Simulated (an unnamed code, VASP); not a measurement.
ZnS in VASP and in the unnamed code

INCAR

```
SYSTEM = ZnS
ALGO = Normal
EDIFF = 1E-6
ENCUT = 520
GGA = PS
ISIF = 2
ISMEAR = 0
LASPH = .TRUE.
LCHARG = .FALSE.
LREAL = .FALSE.
LWAVE = .FALSE.
NBANDS = 26
NELM = 100
PREC = Accurate
SIGMA = 0.05
```

Contents of KPOINTS:

```
k-points
0
G
  9 9 6
  0 0 0
```

The input POSCAR:

```
ZnS
1.0
    3.7814465092      0.0000000000      0.0000000000
   -1.8907232546      3.2748287400      0.0000000000
    0.0000000000      0.0000000000      6.2087146531
Zn S
2 2
Direct
    0.3072851003      0.6666666667      0.0054424479
    0.6927148997      0.3333333333      0.5054424479
    0.3551181208      0.6666666667      0.3795575521
    0.6448818792      0.3333333333      0.8795575521
```

Input for the unnamed code:

```yaml
crystal:
  lattice:
    - [3.7814465092, 0.0, 0.0]
    - [-1.8907232546, 3.27482874, 0.0]
    - [0.0, 0.0, 6.2087146531]
  atoms:
    - { symbol: Zn, position: [0.3072851003, 0.6666666667, 0.0054424479] }
    - { symbol: Zn, position: [0.6927148997, 0.3333333333, 0.5054424479] }
    - { symbol: S, position: [0.3551181208, 0.6666666667, 0.3795575521] }
    - { symbol: S, position: [0.6448818792, 0.3333333333, 0.8795575521] }
basis:
  ecutwfc: 520.0
kpoints:
  mp_grid: { grid: [9, 9, 6] }
hamiltonian:
  xc: pbesol
  pseudopotentials: { kind: paw }
scf:
  occupations: { method: gaussian, width: 0.05 }
output:
  forces: true
  stress: true
  eigenvalues: true
```

Change from the starting cell: mode 4 frozen in at -0.099 Å and mode 5 at +0.000 Å (largest displacements).

Alike in both runs: task single point; functional PBEsol; k mesh 9 × 9 × 6; occupations gaussian, width 0.05 eV; no spin polarisation.

|  | VASP | unnamed code |
| --- | --- | --- |
| version | VASP 6.6.1 | unnamed code |
| potentials or method | VASP PAW PBE potentials, release 64 (Zn, S) | scalar-relativistic, plane waves, PAW |
| plane-wave cutoff (eV) | 520 | 520 |
| valence electrons in the cell | 36 | 36 |

VASP gave:

```
gap on the k mesh at the Fermi level (eV)                     : 2.12
least direct gap on the mesh (eV)                             : 2.12
pressure (GPa)                                                : 0.1
traceless stress, the component that is largest in VASP (GPa) : -0.19
rms of the force components (eV/Å)                            : 0.053
```

Task: Estimate the unnamed code's values.

Result: gap on the k mesh at the Fermi level (eV): 2.11; least direct gap on the mesh (eV): 2.11; pressure (GPa): -0.1; traceless stress, the component that is largest in VASP (GPa): -0.19; rms of the force components (eV/Å): 0.053.

VASP's potentials were made for PBE, not for PBEsol. Atom by atom the forces differ by 0.001 eV/Å (rms over components).

How long it took:

- unnamed code: 63 s of wall time on 1 thread of an Arm Neoverse N1, started by `dft run input.yaml --threads 1 --pin off --max-ram 2048MiB --backend cpu --events-out ev --progress --plain --runs-dir out`.

Each time is that of a single run on a shared host, so it is rough. A run may also have computed things that aren't shown. The unnamed code was a development build.
